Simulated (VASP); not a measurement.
A run of VASP 6.6.1 is set up as follows.

Contents of INCAR:

```
SYSTEM = GaP
PREC     = Accurate       ! precision mode
ENCUT    = 520            ! plane-wave cutoff, eV
EDIFF    = 1E-6           ! SCF threshold, eV
ISMEAR   = 0              ! smearing method
SIGMA    = 0.1            ! smearing width, eV
LREAL    = .False.        ! projectors in reciprocal space
LASPH    = .True.         ! aspherical terms in the spheres
NELM     = 100            ! most SCF steps
ALGO     = Normal         ! electronic algorithm
ISIF     = 2              ! what is computed and relaxed
LWAVE    = .False.        ! write WAVECAR
LCHARG   = .False.        ! write CHGCAR
GGA      = PE             ! functional
NBANDS   = 26             ! bands
```

File KPOINTS:

```
Automatic mesh
0
Gamma
  10 10 10
  0 0 0
```

File POSCAR:

```
GaP
1.0
    4.1053948087      0.0000000000      0.0000000000
    0.0000000000      4.1053948087      0.0000000000
    0.0000000000      0.0000000000      4.7358199233
Ga P
2 2
Direct
    0.5000000000      0.5000000000      0.0000000000
    0.0000000000      0.0000000000      0.0000000000
    0.5000000000      0.0000000000      0.2958256511
    0.0000000000      0.5000000000      0.7041743489
```

Potentials or basis: VASP PAW PBE potentials, release 64 (Ga_d, P).

Run with:

```sh
$ cat potpaw_PBE.64/Ga_d/POTCAR potpaw_PBE.64/P/POTCAR > POTCAR
$ mpirun -np 1 vasp_std > vasp.out
```

Task: Estimate the largest force.

Result: 0.005 eV/Å.

Task: Estimate the pressure.

Result: 0.0 GPa.

Task: Estimate the band gap on the k mesh.

Result: Zero (bands 18 and 19 overlap by 1.28 eV).

Forces in eV/Å, atoms in the order of the input:
```
Ga   0.000  0.000  0.000
Ga   0.000  0.000  0.000
P    0.000  0.000  0.005
P    0.000  0.000 -0.005
```

The PBE single point behind this (4 atoms in its input) took 3.4 min of wall time on one MPI rank of Intel Xeon Platinum 8259CL (Skylake/Cascade Lake). The host was shared with other jobs.
